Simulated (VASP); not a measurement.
Runs of VASP 6.6.1 on PbSe. Symmetry: F-43m, No. 216, cubic system. Conventional cell: a = 6.846 Å, b = 6.846 Å, c = 6.846 Å, α = 90.00°, β = 90.00°, γ = 90.00°. Within 3.9 Å of Pb (site symmetry -43m) lie 4 Se at 2.96 Å. Within 3.9 Å of Se (site symmetry -43m) lie 4 Pb at 2.96 Å. 

```tsv
level	spin	smearing	share of exact exchange	screening parameter	gap on the mesh (eV)	pressure (GPa)
PBE0	off	gaussian 0.01 eV	0.25	-	1.73	0.0
r2SCANh	off	gaussian 0.01 eV	0.1	-	(a)	-0.2
HF	off	gaussian 0.01 eV	1	-	(b)	3.0
HSE06	non-collinear, zero start, SOC	fermi-dirac 0.02 eV	0.25	0.2079 1/Å	-	0.0
```

Alike in all rows: task single point; potentials or basis VASP PAW PBE potentials, release 64 (Pb_d, Se); cell as given; k mesh 4 × 4 × 4; cutoff (eV) 520.

Problem. Estimate the missing entries.

Solution. (a) 1.20; (b) 5.49.

Caveats: some runs use coarse meshes; the structure was generated, so it needn't be the stable form of PbSe; the PAW data sets were made with another functional, which shifts forces and pressure a little; spin-orbit coupling is left out, which moves the levels of the heavy elements (at least some runs); the cell stands under pressure (at least some runs).

A k mesh can miss the band edges, and rows without SOC leave out spin-orbit coupling on Pb, Se.

Time and hardware: 4 timed runs behind this (inputs of 2 atoms) took 13 to 21 min of wall time each, on 1 to 2 MPI ranks of Intel Xeon 6975P-C (Granite Rapids) or Intel Xeon Platinum 8259CL (Skylake/Cascade Lake). For example: r2SCANh single point, 13 min on one MPI rank; HSE06 single point with spin-orbit coupling, 21 min on 2 MPI ranks. This isn't a like-for-like benchmark. The hosts were shared with other jobs.
